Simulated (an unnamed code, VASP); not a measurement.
## Two plane-wave programs on Ti

Contents of POSCAR:

```
Ti
1.0
    3.0266574300      0.0000000000      0.0000000000
   -1.5133287150      2.6211622229      0.0000000000
    0.0000000000      0.0000000000      4.8016124600
Ti
2
Direct
    0.6666666667      0.3333333333      0.7500000000
    0.3333333333      0.6666666667      0.2500000000
```

File INCAR.step1:

```
SYSTEM = Ti
PREC = Accurate
ENCUT = 400
EDIFF = 1E-5
ISMEAR = 1
SIGMA = 0.15
LREAL = .FALSE.
LASPH = .TRUE.
NELM = 120
ALGO = Normal
ISIF = 2
LWAVE = .TRUE.
LCHARG = .FALSE.
NBANDS = 19
GGA = PE
GGA_COMPAT = .FALSE.
```

Contents of INCAR.step2:

```
SYSTEM = Ti
PREC = Accurate
ENCUT = 400
EDIFF = 1E-6
ISMEAR = 1
SIGMA = 0.15
LREAL = .FALSE.
LASPH = .TRUE.
NELM = 120
ALGO = Normal
ISIF = 2
LWAVE = .FALSE.
LCHARG = .FALSE.
GGA = B3
LHFCALC = .TRUE.
AEXX = 0.2
AGGAX = 0.72
AGGAC = 0.81
ALDAC = 0.19
PRECFOCK = Normal
NBANDS = 19
ISTART = 1
GGA_COMPAT = .FALSE.
```

File KPOINTS:

```
Automatic mesh
0
G
  7 7 4
  0 0 0
```

input.yaml

```yaml
crystal:
  lattice: { a: 3.02665743, b: 3.02665743, c: 4.80161246, alpha: 90.0, beta: 90.0, gamma: 120.0 }
  space_group: 194
  reduce_to_primitive: true
  atoms:
    - { symbol: Ti, wyckoff: "2c", position: [0.6666666667, 0.3333333333, 0.75] }
hamiltonian:
  xc: b3lyp
  pseudopotentials: { kind: nc }
kpoints:
  mp_grid: { grid: [7, 7, 4] }
scf:
  occupations: { method: cold, width: 0.15 }
output:
  forces: true
  stress: true
  eigenvalues: true
```

Change from the starting cell: volume scaled by 1.08.

Alike in both runs: task single point; functional B3LYP; k mesh 7 × 7 × 4; no spin polarisation.

```csv
,VASP,unnamed code
version,VASP 6.6.1,unnamed code
potentials or method,"VASP PAW PBE potentials, release 64 (Ti_sv)",unnamed-code NC
plane-wave cutoff (eV),400,1155
occupations,"methfessel-paxton of order 1, width 0.15 eV","cold, width 0.15 eV"
valence electrons in the cell,24,24
```

```tsv
	VASP	unnamed code	unnamed code less VASP
gap on the k mesh at the Fermi level (eV)	none	none	-
pressure (GPa)	-10.1	-9.1	+0.96
traceless stress, the component that is largest in VASP (GPa)	0.57	0.53	-0.043
```

VASP's potentials were made for PBE, not for B3LYP. A gap of «none» marks a metal or a gap that the smearing closes.

Noted on the unnamed code's run: the potentials were made for another functional, which shifts forces and pressure.

Cost of the runs:

- unnamed code: 227 s of wall time on 1 thread of an Arm Neoverse V2, started by `dft run input.yaml --threads 1 --pin off --max-ram 2560MiB --backend cpu --events-out ev --progress --plain --runs-dir out`.

Each time is that of a single run on a shared host, so it is rough. A time includes anything else that the run computed. The unnamed code was a development build.
